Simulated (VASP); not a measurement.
# H10C2S in VASP: a series of runs, part 2 of 2

VASP 6.6.1.

### 3 Single point, LDA

File INCAR:

```
ALGO = Normal ; EDIFF = 1E-6
ENCUT = 520 ; GGA_COMPAT = F
ISIF = 2 ; ISMEAR = -1
LASPH = T ; LCHARG = F
LREAL = Auto ; LWAVE = F
NBANDS = 61 ; NELM = 120
PREC = Accurate ; SIGMA = 0.05
```

File KPOINTS:

```
k-points
0
Gamma
  1 1 1
```

File POSCAR:

```
H10C2S
1.0
    8.2327460000      0.0000000000      0.0000000000
    0.0000000000      8.2327460000      0.0000000000
    0.0000000000      0.0000000000      8.2327460000
S H C
3 30 6
Direct
    0.9499625034      0.0448210111      0.2323769007
    0.7551550843      0.5399170581      0.1922809230
    0.6264252535      0.4378490482      0.6180562354
    0.8861320391      0.1242234365      0.1101576558
    0.8100091998      0.0438978683      0.3118764990
    0.8363673554      0.5398077385      0.3287238547
    0.8791598818      0.6318790838      0.1244177824
    0.7443567432      0.4813582248      0.7223470759
    0.5657286159      0.5961437411      0.5724092545
    0.4049681601      0.1497191824     -0.0961647547
    0.2517750457      0.0144301792     -0.1455771865
    0.2027755988      0.2340531337     -0.1304667969
    0.2459568168      0.1150405952      0.0443351465
    0.7453284724      0.8269901683      0.4348245409
    0.6121043938      1.0023872958      0.4706449100
    0.8180502593      0.9950871799      0.5655099769
    0.6458841315      0.8619845675      0.6273726895
    0.3369956999      0.6514472814      0.1031490586
    0.4316907141      0.4948531146      0.2140112181
    0.2719141341      0.6157848183      0.3053537665
    0.4589355727      0.6933773980      0.2890044221
    0.1808873977      0.0161428520      0.6093471121
    0.1552094526     -0.1383985368      0.4401326119
    0.3460206352     -0.1084692762      0.5473750800
    0.2901583506      0.0432905376      0.4070573779
    0.9589024124      0.7125933437      0.7260760869
    0.7830437135      0.7153384788      0.8701227999
    0.9293982834      0.8735602920      0.8500444445
    1.0007232095      0.6790079519      0.9363461474
    0.1324709884      0.3324650123      0.4471897955
   -0.0162278783      0.4756250223      0.4966872536
    0.1406699539      0.4223013804      0.6431389964
   -0.0122194952      0.2741126715      0.5865843547
    0.2707237658      0.1262883611     -0.0775318466
    0.7108077912      0.9301392269      0.5243329504
    0.3748567003      0.6122987397      0.2291459010
    0.2341503066     -0.0430961917      0.5081172187
    0.9230334569      0.7380526497      0.8500201512
    0.0580243821      0.3882058307      0.5531082825
```

Potentials or basis: VASP PAW LDA potentials, release 64 (S, H, C).

On the command line:

```console
cat potpaw_LDA.64/S/POTCAR potpaw_LDA.64/H/POTCAR potpaw_LDA.64/C/POTCAR > POTCAR
mpirun -np 1 vasp_gam > vasp.out
```

OUTCAR:

```text
EDIFF = 1E-6
   ENCUT = 520
   ISIF = 2
   ISMEAR = -1
   LASPH = T
   LREAL = Auto
   NELM = 120
   PREC = Accurate

 ion  position               nearest neighbor table
   1  0.950  0.045  0.232-   4 1.31   5 1.33
   2  0.755  0.540  0.192-   6 1.31   7 1.39
   3  0.626  0.438  0.618-   8 1.34   9 1.45
   4  0.886  0.124  0.110-   1 1.31
   5  0.810  0.044  0.312-   1 1.33
   6  0.836  0.540  0.329-   2 1.31
   7  0.879  0.632  0.124-   2 1.39
   8  0.744  0.481  0.722-   3 1.34
   9  0.566  0.596  0.572-   3 1.45
[... 22 lines left out ...]
  32  0.141  0.422  0.643-  39 1.04
  33  0.988  0.274  0.587-  39 1.14
  34  0.271  0.126  0.922-  13 1.03  11 1.09  10 1.13  12 1.14
  35  0.711  0.930  0.524-  16 1.09  15 1.10  17 1.15  14 1.16
  36  0.375  0.612  0.229-  20 1.05  21 1.08  19 1.08  18 1.13
  37  0.234  0.957  0.508-  22 1.06  24 1.11  23 1.16  25 1.19
  38  0.923  0.738  0.850-  29 1.07  26 1.08  28 1.12  27 1.18
  39  0.058  0.388  0.553-  32 1.04  31 1.05  33 1.14  30 1.16

  LATTYP: Found a simple cubic cell.
 ALAT       =     8.2327460000

  Lattice vectors:

 A1 = (   8.2327460000,   0.0000000000,   0.0000000000)
 A2 = (   0.0000000000,   8.2327460000,   0.0000000000)
 A3 = (   0.0000000000,   0.0000000000,   8.2327460000)

Analysis of symmetry for initial positions (statically):
=====================================================================
 Subroutine PRICEL returns:
 Original cell was already a primitive cell.

 Routine SETGRP: Setting up the symmetry group for a
 simple cubic supercell.

 Subroutine GETGRP returns: Found  1 space group operations
 (whereof  1 operations were pure point group operations)
 out of a pool of 48 trial point group operations.

The static configuration has the point symmetry C_1 .

Analysis of symmetry for dynamics (positions and initial velocities):
=====================================================================
[... 183 lines left out ...]
  Thomas-Fermi vector in A             =   1.939431
   LORBIT       =      0    0 simple, 1 ext, 2 COOP (PROOUT), +10 PAW based schemes
   GGA     = CA    functional components
   LHFCALC =     F    Hartree Fock is set to
   AEXX    =    0.0000 exact exchange contribution
   IVDW    =     0    specifies the selected vdW correction
   LEPSILON=     F    determine dielectric tensor
   LRPA    =     F    only Hartree local field effects (RPA)
 non-spin polarized calculation
  energy-cutoff  :      520.00
  volume of cell :      558.00
 maximum number of plane-waves:      7578
 NGX is ok and might be reduce to    64
   NGX = 31   NGY = 31   NGZ = 31

 number of electron      72.0000001 magnetization

 Free energy of the ion-electron system (eV)
  ---------------------------------------------------
  ext. energy  EPLUGINS =         0.00000000
  ---------------------------------------------------
  free energy    TOTEN  =      -182.95244575 eV

  energy without entropy =     -182.95244575  energy(sigma->0) =     -182.95244575

 E-fermi :  -2.0727     XC(G=0):  -6.1104

 val. band max:       -3.3003499120   @ k =   0.0000   0.0000   0.0000
 cond. band min:       0.3936540838   @ k =   0.0000   0.0000   0.0000
 fundamental gap:      3.6940039957
 Fermi energy:        -2.0726698671

 k-point     1 :       0.0000    0.0000    0.0000
  band No.  band energies     occupation
      1     -15.9230      2.00000
      2     -15.8002      2.00000
      3     -15.6270      2.00000
      4     -14.6376      2.00000
      5     -14.4903      2.00000
      6     -14.4468      2.00000
[... 40 lines left out ...]
     47       3.4389      0.00000
     48       3.5980      0.00000
 [bands above 48 left out]

------------------------ aborting loop because EDIFF is reached ----------------------------------------

  FORCE on cell =-STRESS in cart. coord.  units (eV):
  Direction    XX          YY          ZZ          XY          YZ          ZX
  --------------------------------------------------------------------------------------
  -------------------------------------------------------------------------------------
  Total       -1.0858919     -5.2526434      3.1233094     -0.6913855      0.2739191      1.7496938
  in kB       -3.1179062    -15.0818407      8.9679140     -1.9851654      0.7865000      5.0238711
  external PRESSURE =      -3.0772776 kB  Pullay stress =       0.0000000 kB

 VOLUME and BASIS-vectors are now :
 -----------------------------------------------------------------------------
  energy-cutoff  :      520.00
  volume of cell :      558.00
      direct lattice vectors                 reciprocal lattice vectors
     8.232746000  0.000000000  0.000000000     0.121466155  0.000000000  0.000000000
     0.000000000  8.232746000  0.000000000     0.000000000  0.121466155  0.000000000
     0.000000000  0.000000000  8.232746000     0.000000000  0.000000000  0.121466155

 POSITION                                       TOTAL-FORCE (eV/Angst)
 -----------------------------------------------------------------------------------
      7.82080      0.36900      1.91310         1.194181     -0.481243      0.287853
      6.21700      4.44500      1.58300         0.435603      0.580657     -1.249101
      5.15720      3.60470      5.08830        -1.071039      0.970978     -0.775828
      7.29530      1.02270      0.90690        -0.423426      0.632339     -0.914503
      6.66860      0.36140      2.56760        -0.566623      0.032332      0.276521
      6.88560      4.44410      2.70630         0.456124     -0.209891      1.173576
[... 31 lines left out ...]
      7.59910      6.07620      6.99800        -2.675580      1.438955     -0.541059
      0.47770      3.19600      4.55360         0.432893     -4.045946     -2.381791
 -----------------------------------------------------------------------------------
    total drift:                               -0.010073     -0.024515     -0.003631

  FREE ENERGIE OF THE ION-ELECTRON SYSTEM (eV)
  ---------------------------------------------------
  free  energy   TOTEN  =      -182.9524457518 eV

  energy  without entropy=     -182.9524457518  energy(sigma->0) =     -182.95244575
```

Wall time 20 s (1 thread of Intel Xeon 6975P-C (Granite Rapids), shared host); peak memory 0.4 GiB.

What came out:

- Free energy: -182.9524 eV
- Pressure: -0.3 GPa
- Largest force: 4.715 eV/Å
- Band gap on the k mesh: 3.69 eV

Forces on the atoms (eV/Å):
```
S    1.194 -0.481  0.288
S    0.436  0.581 -1.249
S   -1.071  0.971 -0.776
H   -0.423  0.632 -0.915
H   -0.567  0.032  0.277
H    0.456 -0.210  1.174
H   -0.692 -0.427  0.158
H    0.064  0.543  0.036
H    0.905 -1.465  0.724
H   -0.826  0.114  0.291
H   -0.521 -0.242 -0.072
H    0.411 -0.952  0.273
H   -0.594 -0.356  2.648
H   -0.254  1.203  0.814
H    0.340  0.358 -0.143
H    0.081  0.275  0.149
H    0.850  0.711 -0.558
H    0.419  0.143  0.867
H    0.011 -0.597  0.287
H   -1.498 -0.530  0.814
H    0.659  0.537 -0.267
H   -0.727  0.711  0.715
H    0.681  1.280  0.966
H   -0.404 -0.018  0.213
H   -1.275 -0.907  1.578
H    0.023 -0.684 -0.566
H    2.005 -0.106 -0.257
H    0.297 -0.381  0.602
H    0.444 -0.227  0.588
H   -0.499  0.754  1.015
H   -1.007  1.295 -0.186
H    0.981  0.838  1.448
H    0.177  1.115  0.113
C    1.477  1.444 -3.101
C   -1.172 -2.731 -0.011
C    0.083  0.509 -1.558
C    1.777 -1.128 -3.454
C   -2.676  1.439 -0.541
C    0.433 -4.046 -2.382
```

Levels at points of the mesh, in eV from the valence-band top:
```csv
k point,band 33,band 34,band 35,band 36,band 37,band 38,band 39,band 40
"(0.00, 0.00, 0.00)",-2.45,-0.48,-0.40,0.00,3.69,4.75,4.98,5.16
```

Caveat: the k points lie up to 0.76 Å⁻¹ apart; the atoms stand as in a frame of molecular dynamics.

### 4 Single point, LDA

File INCAR:

```
SYSTEM = H10C2S
PREC = Accurate ; ENCUT = 520
EDIFF = 1E-6 ; ISMEAR = -1
SIGMA = 0.05 ; LREAL = Auto
LASPH = .TRUE. ; NELM = 120
ALGO = Normal ; ISIF = 2
LWAVE = .FALSE. ; LCHARG = .TRUE.
GGA = CA ; LELF = .TRUE.
LVHAR = .TRUE. ; NBANDS = 61
GGA_COMPAT = .FALSE.
```

File KPOINTS:

```
regular mesh
0
G
  1 1 1
  0 0 0
```

File POSCAR:

```
H10C2S
1.0
    8.2327460000      0.0000000000      0.0000000000
    0.0000000000      8.2327460000      0.0000000000
    0.0000000000      0.0000000000      8.2327460000
S H C
3 30 6
Direct
    0.9296290691      0.0387355568      0.2286964762
    0.7526164417      0.5289486643      0.1768304281
    0.5958886622      0.4734143383      0.5967510719
    0.8337436865      0.1641979480      0.1869849987
    0.8238441949     -0.0706447156      0.1558653698
    0.7585561367      0.5013394073      0.3334367415
    0.8844558061      0.4371688377      0.1530230618
    0.6916647252      0.5248309616      0.7169296854
    0.4751755975      0.5823330393      0.6291218021
    0.3815980719      0.1675747072     -0.0718229373
    0.2522366170      0.0977316681     -0.2254776231
    0.1988765352      0.2709302583     -0.1033676977
    0.1900095059      0.0866175150     -0.0102881833
    0.7700468349      0.8118311922      0.5894752492
    0.6419729213      0.9577970704      0.4749691051
    0.8267229427      1.0092258403      0.5736603559
    0.6484713606      0.9873011994      0.6948592851
    0.3741036101      0.7076496712      0.2036987416
    0.4020529724      0.4974403437      0.1807294917
    0.2278947996      0.5879569223      0.2985273686
    0.4318486201      0.6013667858      0.3800190119
    0.1496098629     -0.1196077226      0.5828067573
    0.2238742699     -0.0897391952      0.3821203764
    0.3756705235     -0.1439738333      0.5609307028
    0.2714525627      0.0583401941      0.5543593839
    0.9844831846      0.7601109035      0.7495069081
    0.8337315399      0.6628893932      0.8897395839
    0.9297505352      0.8396955281      0.9480068983
    1.0630596401      0.6672135883      0.9199117767
    0.1662142862      0.4259210718      0.4871521604
   -0.0484407025      0.3920077214      0.5375606146
    0.0754183355      0.4866784424      0.6717928623
    0.0932860069      0.2646504581      0.6458233984
    0.2602169434      0.1517355206     -0.1074489605
    0.7165652870      0.9377794481      0.5833897949
    0.3645563704      0.5968725380      0.2721813597
    0.2641038604     -0.0856700790      0.5146520979
    0.9539587399      0.7294042595      0.8718719125
    0.0765601174      0.3879264586      0.5841064452
```

Potentials or basis: VASP PAW LDA potentials, release 64 (S, H, C).

On the command line:

```console
cat potpaw_LDA.64/S/POTCAR potpaw_LDA.64/H/POTCAR potpaw_LDA.64/C/POTCAR > POTCAR
mpirun -np 1 vasp_gam > vasp.out
```

OUTCAR:

```text
SYSTEM = H10C2S
   PREC = Accurate
   ENCUT = 520
   EDIFF = 1E-6
   ISMEAR = -1
   LREAL = Auto
   LASPH = .TRUE.
   NELM = 120
   ISIF = 2
   GGA = CA

 ion  position               nearest neighbor table
   1  0.930  0.039  0.229-   4 1.34   5 1.39
   2  0.753  0.529  0.177-   6 1.31   7 1.34
   3  0.596  0.473  0.597-   8 1.33   9 1.36
   4  0.834  0.164  0.187-   1 1.34
   5  0.824  0.929  0.156-   1 1.39
   6  0.759  0.501  0.333-   2 1.31
   7  0.884  0.437  0.153-   2 1.34
   8  0.692  0.525  0.717-   3 1.33
   9  0.475  0.582  0.629-   3 1.36
[... 22 lines left out ...]
  32  0.075  0.487  0.672-  39 1.09
  33  0.093  0.265  0.646-  39 1.14
  34  0.260  0.152  0.893-  10 1.05  11 1.07  12 1.10  13 1.12
  35  0.717  0.938  0.583-  16 1.08  15 1.10  14 1.13  17 1.15
  36  0.365  0.597  0.272-  21 1.05  18 1.08  20 1.15  19 1.15
  37  0.264  0.914  0.515-  24 1.10  22 1.13  23 1.14  25 1.23
  38  0.954  0.729  0.872-  26 1.07  29 1.11  28 1.12  27 1.14
  39  0.077  0.388  0.584-  32 1.09  31 1.10  30 1.13  33 1.14

  LATTYP: Found a simple cubic cell.
 ALAT       =     8.2327460000

  Lattice vectors:

 A1 = (   8.2327460000,   0.0000000000,   0.0000000000)
 A2 = (   0.0000000000,   8.2327460000,   0.0000000000)
 A3 = (   0.0000000000,   0.0000000000,   8.2327460000)

Analysis of symmetry for initial positions (statically):
=====================================================================
 Subroutine PRICEL returns:
 Original cell was already a primitive cell.

 Routine SETGRP: Setting up the symmetry group for a
 simple cubic supercell.

 Subroutine GETGRP returns: Found  1 space group operations
 (whereof  1 operations were pure point group operations)
 out of a pool of 48 trial point group operations.

The static configuration has the point symmetry C_1 .

Analysis of symmetry for dynamics (positions and initial velocities):
=====================================================================
[... 183 lines left out ...]
  Thomas-Fermi vector in A             =   1.939431
   LORBIT       =      0    0 simple, 1 ext, 2 COOP (PROOUT), +10 PAW based schemes
   GGA     = CA    functional components
   LHFCALC =     F    Hartree Fock is set to
   AEXX    =    0.0000 exact exchange contribution
   IVDW    =     0    specifies the selected vdW correction
   LEPSILON=     F    determine dielectric tensor
   LRPA    =     F    only Hartree local field effects (RPA)
 non-spin polarized calculation
  energy-cutoff  :      520.00
  volume of cell :      558.00
 maximum number of plane-waves:      7578
 NGX is ok and might be reduce to    64
   NGX = 31   NGY = 31   NGZ = 31

 number of electron      72.0000000 magnetization

 Free energy of the ion-electron system (eV)
  ---------------------------------------------------
  ext. energy  EPLUGINS =         0.00000000
  ---------------------------------------------------
  free energy    TOTEN  =      -183.21444375 eV

  energy without entropy =     -183.21444375  energy(sigma->0) =     -183.21444375

 E-fermi :  -2.4422     XC(G=0):  -6.0960

 val. band max:       -3.6552954688   @ k =   0.0000   0.0000   0.0000
 cond. band min:       0.4203451583   @ k =   0.0000   0.0000   0.0000
 fundamental gap:      4.0756406271
 Fermi energy:        -2.4421757182

 k-point     1 :       0.0000    0.0000    0.0000
  band No.  band energies     occupation
      1     -16.2266      2.00000
      2     -16.0225      2.00000
      3     -15.8297      2.00000
      4     -14.5425      2.00000
      5     -14.4191      2.00000
      6     -14.3012      2.00000
[... 40 lines left out ...]
     47       3.3411      0.00000
     48       3.5536      0.00000
 [bands above 48 left out]

------------------------ aborting loop because EDIFF is reached ----------------------------------------

  FORCE on cell =-STRESS in cart. coord.  units (eV):
  Direction    XX          YY          ZZ          XY          YZ          ZX
  --------------------------------------------------------------------------------------
  -------------------------------------------------------------------------------------
  Total       -4.1283385     -4.9891977      1.6283100      1.4758841     -2.2673323      3.2350186
  in kB      -11.8536401    -14.3254128      4.6753436      4.2376852     -6.5101593      9.2886631
  external PRESSURE =      -7.1679031 kB  Pullay stress =       0.0000000 kB

 VOLUME and BASIS-vectors are now :
 -----------------------------------------------------------------------------
  energy-cutoff  :      520.00
  volume of cell :      558.00
      direct lattice vectors                 reciprocal lattice vectors
     8.232746000  0.000000000  0.000000000     0.121466155  0.000000000  0.000000000
     0.000000000  8.232746000  0.000000000     0.000000000  0.121466155  0.000000000
     0.000000000  0.000000000  8.232746000     0.000000000  0.000000000  0.121466155

 POSITION                                       TOTAL-FORCE (eV/Angst)
 -----------------------------------------------------------------------------------
      7.65340      0.31890      1.88280        -0.284701     -0.641605     -0.358013
      6.19610      4.35470      1.45580        -0.183095      0.257526     -1.158564
      4.90580      3.89750      4.91290        -0.490346     -0.201994     -0.252930
      6.86400      1.35180      1.53940        -0.138410      0.234020     -0.026375
      6.78250      7.65115      1.28320         0.515240      0.455476      0.419110
      6.24500      4.12740      2.74510        -0.153763     -0.166546      1.305187
[... 31 lines left out ...]
      7.85370      6.00500      7.17790        -0.953508     -0.029687      1.762392
      0.63030      3.19370      4.80880        -0.003031     -0.459364     -0.177384
 -----------------------------------------------------------------------------------
    total drift:                                0.023644      0.008806     -0.001707

  FREE ENERGIE OF THE ION-ELECTRON SYSTEM (eV)
  ---------------------------------------------------
  free  energy   TOTEN  =      -183.2144437462 eV

  energy  without entropy=     -183.2144437462  energy(sigma->0) =     -183.21444375
```

stdout:

```text
POSCAR found type information on POSCAR S H C
 POSCAR found :  3 types and      39 ions
 scaLAPACK will be used
 LDA part: xc-table for (Slater(with rela. corr.)+CA(PZ))
 , standard interpolation
 POSCAR, INCAR and KPOINTS ok, starting setup
 FFT: planning ... GRIDC
 FFT: planning ... GRID_SOFT
 FFT: planning ... GRID
 WAVECAR not read
 entering main loop
```

Wall time 28 s (1 thread of Intel Xeon 6975P-C (Granite Rapids), shared host); peak memory 0.42 GiB.

Results:

| Quantity | Value |
| --- | --- |
| Free energy | -183.2144 eV |
| Pressure | -0.7 GPa |
| Largest force | 3.785 eV/Å |
| Band gap on the k mesh | 4.08 eV |

Forces on the atoms (eV/Å):
```
S   -0.285 -0.642 -0.358
S   -0.183  0.258 -1.159
S   -0.490 -0.202 -0.253
H   -0.138  0.234 -0.026
H    0.515  0.455  0.419
H   -0.154 -0.167  1.305
H    0.397 -0.110 -0.174
H    0.228  0.263  0.432
H    0.342 -0.131  0.065
H    1.715  0.153  0.489
H   -0.191 -0.461 -0.669
H    0.233  0.101 -0.419
H    0.476 -0.245 -0.602
H   -1.023  0.520  0.228
H    0.036 -0.147 -0.081
H    0.311  0.684 -0.229
H    0.622 -1.013 -0.936
H    0.313  0.924 -0.234
H   -0.319  0.770  1.341
H    1.302 -0.157 -0.093
H    1.052 -0.045  1.311
H    0.897 -0.259 -0.184
H    1.031 -0.176  1.014
H   -0.277 -0.146 -0.526
H    0.132 -2.540 -1.049
H   -0.248  0.370 -1.082
H    1.208 -0.008 -0.525
H    0.541 -0.181 -0.533
H   -0.489 -0.198  0.269
H   -0.548 -0.770  0.581
H   -0.055 -0.185 -0.453
H    0.260  0.160  0.669
H    0.226  1.256 -0.733
C   -2.188  0.443  1.418
C   -0.037 -0.035  1.083
C   -2.485 -1.385 -2.497
C   -1.773  3.096  0.606
C   -0.954 -0.030  1.762
C   -0.003 -0.459 -0.177
```

Levels at points of the mesh, in eV from the valence-band top:
```csv
k point,band 32,band 33,band 34,band 35,band 36,band 37,band 38,band 39,band 40,band 41
"(0.00, 0.00, 0.00)",-2.21,-2.08,-0.24,-0.16,0.00,4.08,4.93,5.23,5.39,5.94
```

Caveat: the k points lie up to 0.76 Å⁻¹ apart; the atoms stand as in a frame of molecular dynamics.

### 5 Overview

```csv
cell,gap on the mesh (eV),pressure (GPa),largest force (eV/Å)
"as given, atomic positions A",4.01,-0.8,3.67
"as given, atomic positions B",3.69,-0.3,4.71
"as given, atomic positions C",4.08,-0.7,3.79
```

Alike in all rows: task single point; level LDA; potentials or basis VASP PAW LDA potentials, release 64 (S, H, C); no spin polarisation; k mesh 1 × 1 × 1; cutoff (eV) 520; smearing fermi-dirac 0.05 eV.

Caveats: all runs use coarse meshes; the atoms stand as in a frame of molecular dynamics.

Absolute energies hang on the potentials; compare differences alone.
